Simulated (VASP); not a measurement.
# Ti5SiMo (F-43m) in VASP: single point with PBE

Aim: the single point of Ti5SiMo with PBE.

Program: VASP 6.6.1. These are calculated values, not measurements. Logs are shortened: lines on timing, memory, paths and dates and some standing lists are left out, and cuts for length are marked.

### Step 1. The cell of the first run

Symmetry: F-43m, No. 216, cubic system. Conventional cell: a = 8.410 Å, b = 8.410 Å, c = 8.410 Å, α = 90.00°, β = 90.00°, γ = 90.00°. Within 2.8 Å of Ti (site symmetry 3m) lie 1 Si at 2.14 Å and 3 Ti at 2.45 Å. Within 4.7 Å of Ti (site symmetry -43m) lie 12 Ti at 3.56 Å and 4 Mo at 3.64 Å and 4 Si at 3.64 Å. Within 2.8 Å of Si (site symmetry -43m) lie 4 Ti at 2.14 Å. Within 4.5 Å of Mo (site symmetry -43m) lie 16 Ti at 3.45 to 3.64 Å and 6 Si at 4.20 Å.

The cell was generated, and may not be a known phase.

### Step 2. Single point, PBE

The input, INCAR:

```
PREC = Accurate ; ENCUT = 500
EDIFF = 1E-6 ; ISMEAR = 0
SIGMA = 0.2 ; LREAL = False
LASPH = True ; NELM = 120
ALGO = Normal ; ISIF = 2
LWAVE = False ; LCHARG = False
GGA = PE ; NBANDS = 48
GGA_COMPAT = False
```

The input, KPOINTS:

```
Automatic mesh
0
Gamma
  4 4 4
```

The input, POSCAR:

```
Ti5SiMo
1.0
    0.0000000000      4.2048561231      4.2048561231
    4.2048561231      0.0000000000      4.2048561231
    4.2048561231      4.2048561231      0.0000000000
Ti Si Mo
5 1 1
Direct
    0.1471349209      0.1471349209      0.1471349209
    0.1471349209      0.1471349209      0.5585952373
    0.1471349209      0.5585952373      0.1471349209
    0.5585952373      0.1471349209      0.1471349209
    0.7500000000      0.7500000000      0.7500000000
    0.0000000000      0.0000000000      0.0000000000
    0.5000000000      0.5000000000      0.5000000000
```

Potentials or basis: VASP PAW PBE potentials, release 64 (Ti_sv, Si, Mo_sv).

On the command line:

```bash
> cat potpaw_PBE.64/Ti_sv/POTCAR potpaw_PBE.64/Si/POTCAR potpaw_PBE.64/Mo_sv/POTCAR > POTCAR
> mpirun -np 1 vasp_std > vasp.out
```

OUTCAR:

```text
PREC = Accurate
   ENCUT = 500
   EDIFF = 1E-6
   ISMEAR = 0
   LREAL = False
   LASPH = True
   NELM = 120
   ISIF = 2
   GGA = PE

 ion  position               nearest neighbor table
   1  0.147  0.147  0.147-   6 2.14   3 2.45   4 2.45   2 2.45
   2  0.147  0.147  0.559-   6 2.14   3 2.45   4 2.45   1 2.45
   3  0.147  0.559  0.147-   6 2.14   2 2.45   4 2.45   1 2.45
   4  0.559  0.147  0.147-   6 2.14   2 2.45   3 2.45   1 2.45
   5  0.750  0.750  0.750-
   6  0.000  0.000  0.000-   2 2.14   3 2.14   4 2.14   1 2.14
   7  0.500  0.500  0.500-

  LATTYP: Found a face centered cubic cell.
 ALAT       =     8.4097122462

  Lattice vectors:

 A1 = (   0.0000000000,   4.2048561231,   4.2048561231)
 A2 = (   4.2048561231,   0.0000000000,   4.2048561231)
 A3 = (   4.2048561231,   4.2048561231,   0.0000000000)

Analysis of symmetry for initial positions (statically):
=====================================================================
 Subroutine PRICEL returns:
 Original cell was already a primitive cell.

 Routine SETGRP: Setting up the symmetry group for a
 face centered cubic supercell.

 Subroutine GETGRP returns: Found 24 space group operations
 (whereof 24 operations were pure point group operations)
 out of a pool of 48 trial point group operations.

The static configuration has the point symmetry T_d .

Analysis of symmetry for dynamics (positions and initial velocities):
=====================================================================
 Subroutine PRICEL returns:
 Original cell was already a primitive cell.

 Routine SETGRP: Setting up the symmetry group for a
 face centered cubic supercell.

 Subroutine GETGRP returns: Found 24 space group operations
 (whereof 24 operations were pure point group operations)
 out of a pool of 48 trial point group operations.

The dynamic configuration has the point symmetry T_d .

 Subroutine INISYM returns: Found 24 space group operations
 (whereof 24 operations are pure point group operations),
 and found     1 'primitive' translations

----------------------------------------------------------------------------------------

                                     Primitive cell

  volume of cell :     148.6906

  direct lattice vectors                    reciprocal lattice vectors
     0.000000000  4.204856123  4.204856123    -0.118910133  0.118910133  0.118910133
     4.204856123  0.000000000  4.204856123     0.118910133 -0.118910133  0.118910133
     4.204856123  4.204856123  0.000000000     0.118910133  0.118910133 -0.118910133

  length of vectors
     5.946564557  5.946564557  5.946564557     0.205958392  0.205958392  0.205958392

  position of ions in fractional coordinates (direct lattice)
     0.147134921  0.147134921  0.147134921
     0.147134921  0.147134921  0.558595237
     0.147134921  0.558595237  0.147134921
     0.558595237  0.147134921  0.147134921
     0.750000000  0.750000000  0.750000000
     0.000000000  0.000000000  0.000000000
     0.500000000  0.500000000  0.500000000

  ion indices of the primitive-cell ions
   primitive index   ion index
                 1           1
                 2           2
                 3           3
                 4           4
                 5           5
                 6           6
                 7           7

----------------------------------------------------------------------------------------

 KPOINTS: Automatic mesh

Automatic generation of k-mesh.
 Grid dimensions read from file:
 generate k-points for:    4    4    4

 Generating k-lattice:

  Cartesian coordinates                     Fractional coordinates (reciprocal lattice)
    -0.029727533  0.029727533  0.029727533     0.250000000  0.000000000  0.000000000
     0.029727533 -0.029727533  0.029727533     0.000000000  0.250000000  0.000000000
     0.029727533  0.029727533 -0.029727533     0.000000000  0.000000000  0.250000000

  Length of vectors
     0.051489598  0.051489598  0.051489598

  Shift w.r.t. Gamma in fractional coordinates (k-lattice)
     0.000000000  0.000000000  0.000000000

 Subroutine IBZKPT returns following result:
 ===========================================

 Found      8 irreducible k-points:

 Following reciprocal coordinates:
            Coordinates               Weight
  0.000000  0.000000  0.000000      1.000000
  0.250000  0.000000  0.000000      8.000000
  0.500000  0.000000  0.000000      4.000000
  0.250000  0.250000  0.000000      6.000000
  0.500000  0.250000  0.000000     24.000000
 -0.250000  0.250000  0.000000     12.000000
  0.500000  0.500000  0.000000      3.000000
 -0.250000  0.500000  0.250000      6.000000
   k-points           NKPTS =      8   k-points in BZ     NKDIM =      8   number of bands    NBANDS=     48
   number of dos      NEDOS =    301   number of ions     NIONS =      7
   total plane-waves  NPLWV = 110592
   dimension x,y,z NGX =    48 NGY =   48 NGZ =   48
   dimension x,y,z NGXF=    96 NGYF=   96 NGZF=   96
   ions per type =               5   1   1
   NGX,Y,Z   is equivalent  to a cutoff of  13.42, 13.42, 13.42 a.u.
   NGXF,Y,Z  is equivalent  to a cutoff of  26.84, 26.84, 26.84 a.u.
 SYSTEM =  unknown system
   PREC   = accura    normal or accurate (medium, high low for compatibility)
   ISTART =      0    job   : 0-new  1-cont  2-samecut
   ICHARG =      2    charge: 1-file 2-atom 10-const
   ISPIN  =      1    spin polarized calculation?
   LNONCOLLINEAR =      F non collinear calculations
   LSORBIT =      F    spin-orbit coupling
   LASPH  =      T    aspherical Exc in radial PAW
   ENCUT  =  500.0 eV  36.75 Ry    6.06 a.u.  10.84 10.84 10.84*2*pi/ulx,y,z
   NELM   =    120;   NELMIN=  2; NELMDL= -5     # of ELM steps
   EDIFF  = 0.1E-05   stopping-criterion for ELM
   LREAL  =      F    real-space projection
   EDIFFG = 0.1E-04   stopping-criterion for IOM
   NSW    =      0    number of steps for IOM
   IBRION =     -1    ionic relax: 0-MD 1-quasi-New 2-CG
   NFREE  =      0    steps in history (QN), initial steepest desc. (CG)
   ISIF   =      2    stress and relaxation
   ISYM   =      2    0-nonsym 1-usesym 2-fastsym
   POTIM  = 0.5000    time-step for ionic-motion
   TEBEG  =    0.0;   TEEND  =   0.0 temperature during run
   PSTRESS=    0.0 pullay stress
   NELECT =      78.0000    total number of electrons
   NUPDOWN=      -1.0000    fix difference up-down
   EMIN   =  10.00;   EMAX   =-10.00  energy-range for DOS
   EFERMI =   0.00;   METHOD = LEGACY
   ISMEAR =     0;   SIGMA  =   0.20  broadening in eV -4-tet -1-fermi 0-gaus
   EFERMI_NEDOS =   21; number of points for ismear=-14 and -15
   IALGO  =     38    algorithm
   IMIX   =      4    mixing-type and parameters
     AMIX     =   0.40;   BMIX     =  1.00
     AMIX_MAG =   1.60;   BMIX_MAG =  1.00
  volume/ion in A,a.u.               =      21.24       143.34
  Fermi-wavevector in a.u.,A,eV,Ry     =   1.320318  2.495039 23.718217  1.743240
  Thomas-Fermi vector in A             =   2.450153
   LORBIT       =      0    0 simple, 1 ext, 2 COOP (PROOUT), +10 PAW based schemes
   GGA     = PE    functional components
   LHFCALC =     F    Hartree Fock is set to
   AEXX    =    0.0000 exact exchange contribution
   IVDW    =     0    specifies the selected vdW correction
   LEPSILON=     F    determine dielectric tensor
   LRPA    =     F    only Hartree local field effects (RPA)
 non-spin polarized calculation
 Gauss-broadening in eV      SIGMA  =   0.20
  energy-cutoff  :      500.00
  volume of cell :      148.69
 maximum number of plane-waves:      3812
 NGX is ok and might be reduce to    48

 number of electron      77.9999998 magnetization

 Free energy of the ion-electron system (eV)
  ---------------------------------------------------
  ext. energy  EPLUGINS =         0.00000000
  ---------------------------------------------------
  free energy    TOTEN  =       -45.58112358 eV

  energy without entropy =      -45.30859022  energy(sigma->0) =      -45.44485690

 E-fermi :   5.9020     XC(G=0): -10.4165

 val. band max:        5.9006861670   @ k =   0.2500   0.0000   0.0000
 cond. band min:       5.9027520686   @ k =   0.5000   0.2500   0.0000
 fundamental gap:      0.0020659015
 Fermi energy:         5.9020406868

 k-point     1 :       0.0000    0.0000    0.0000
  band No.  band energies     occupation
      1     -55.0714      2.00000
      2     -51.8127      2.00000
      3     -50.5790      2.00000
      4     -50.3084      2.00000
      5     -50.3084      2.00000
      6     -50.3084      2.00000
[... 40 lines left out ...]
     47       7.6334      0.00000
     48       7.6334      0.00000

 k-point     2 :       0.2500    0.0000    0.0000
  band No.  band energies     occupation
      1     -55.0714      2.00000
      2     -51.8127      2.00000
      3     -50.5772      2.00000
      4     -50.3103      2.00000
      5     -50.3084      2.00000
      6     -50.3084      2.00000
[... 40 lines left out ...]
     47       7.3765      0.00000
     48       7.8671      0.00000

 k-point     3 :       0.5000    0.0000    0.0000
  band No.  band energies     occupation
      1     -55.0714      2.00000
      2     -51.8127      2.00000
      3     -50.5754      2.00000
      4     -50.3122      2.00000
      5     -50.3084      2.00000
      6     -50.3084      2.00000
[... 40 lines left out ...]
     47       7.0661      0.00000
     48       7.4926      0.00000

 k-point     4 :       0.2500    0.2500    0.0000
  band No.  band energies     occupation
      1     -55.0714      2.00000
      2     -51.8127      2.00000
      3     -50.5766      2.00000
      4     -50.3109      2.00000
      5     -50.3084      2.00000
      6     -50.3084      2.00000
[... 40 lines left out ...]
     47       7.1567      0.00000
     48       7.6751      0.00000

 k-point     5 :       0.5000    0.2500    0.0000
  band No.  band energies     occupation
      1     -55.0714      2.00000
      2     -51.8127      2.00000
      3     -50.5748      2.00000
      4     -50.3129      2.00000
      5     -50.3084      2.00000
      6     -50.3084      2.00000
[... 40 lines left out ...]
     47       7.0583      0.00000
     48       7.3811      0.00000

 k-point     6 :      -0.2500    0.2500    0.0000
  band No.  band energies     occupation
      1     -55.0714      2.00000
      2     -51.8127      2.00000
      3     -50.5754      2.00000
      4     -50.3122      2.00000
      5     -50.3084      2.00000
      6     -50.3084      2.00000
[... 40 lines left out ...]
     47       7.3319      0.00000
     48       7.4616      0.00000

 k-point     7 :       0.5000    0.5000    0.0000
  band No.  band energies     occupation
      1     -55.0714      2.00000
      2     -51.8127      2.00000
      3     -50.5742      2.00000
      4     -50.3135      2.00000
      5     -50.3084      2.00000
      6     -50.3084      2.00000
[... 40 lines left out ...]
     47       6.9100      0.00000
     48       7.3785      0.00000

 k-point     8 :      -0.2500    0.5000    0.2500
  band No.  band energies     occupation
      1     -55.0714      2.00000
      2     -51.8127      2.00000
      3     -50.5742      2.00000
      4     -50.3135      2.00000
      5     -50.3084      2.00000
      6     -50.3083      2.00000
[... 40 lines left out ...]
     47       7.0383      0.00000
     48       7.1786      0.00000

------------------------ aborting loop because EDIFF is reached ----------------------------------------

  FORCE on cell =-STRESS in cart. coord.  units (eV):
  Direction    XX          YY          ZZ          XY          YZ          ZX
  --------------------------------------------------------------------------------------
  -------------------------------------------------------------------------------------
  Total        0.3266444      0.3266444      0.3266444     -0.0000000     -0.0000000      0.0000000
  in kB        3.5196731      3.5196731      3.5196731     -0.0000000     -0.0000000      0.0000000
  external PRESSURE =       3.5196731 kB  Pullay stress =       0.0000000 kB

 VOLUME and BASIS-vectors are now :
 -----------------------------------------------------------------------------
  energy-cutoff  :      500.00
  volume of cell :      148.69
      direct lattice vectors                 reciprocal lattice vectors
     0.000000000  4.204856123  4.204856123    -0.118910133  0.118910133  0.118910133
     4.204856123  0.000000000  4.204856123     0.118910133 -0.118910133  0.118910133
     4.204856123  4.204856123  0.000000000     0.118910133  0.118910133 -0.118910133

 POSITION                                       TOTAL-FORCE (eV/Angst)
 -----------------------------------------------------------------------------------
      1.23736      1.23736      1.23736        -0.024462     -0.024462     -0.024462
      2.96749      2.96749      1.23736         0.024462      0.024462     -0.024462
      2.96749      1.23736      2.96749         0.024462     -0.024462      0.024462
      1.23736      2.96749      2.96749        -0.024462      0.024462      0.024462
      6.30728      6.30728      6.30728        -0.000000     -0.000000     -0.000000
      0.00000      0.00000      0.00000        -0.000000     -0.000000     -0.000000
      4.20486      4.20486      4.20486        -0.000000     -0.000000     -0.000000
 -----------------------------------------------------------------------------------
    total drift:                               -0.000001     -0.000001     -0.000000

  FREE ENERGIE OF THE ION-ELECTRON SYSTEM (eV)
  ---------------------------------------------------
  free  energy   TOTEN  =       -45.5811235820 eV

  energy  without entropy=      -45.3085902245  energy(sigma->0) =      -45.44485690
```

Run time: 1.8 min. Hardware: 1 thread of Intel Xeon 8481C, shared host; peak memory 0.34 GiB.

What came out:

| Property | Result |
| --- | --- |
| Free energy | -45.5811 eV |
| Pressure | 0.4 GPa |
| Largest force | 0.042 eV/Å |
| Band gap on the k mesh | zero (bands 39 and 40 overlap by 0.04 eV) |

Forces in eV/Å, atoms in the order of the input:
```
Ti  -0.024 -0.024 -0.024
Ti   0.024  0.024 -0.024
Ti   0.024 -0.024  0.024
Ti  -0.024  0.024  0.024
Ti   0.000  0.000  0.000
Si   0.000  0.000  0.000
Mo   0.000  0.000  0.000
```
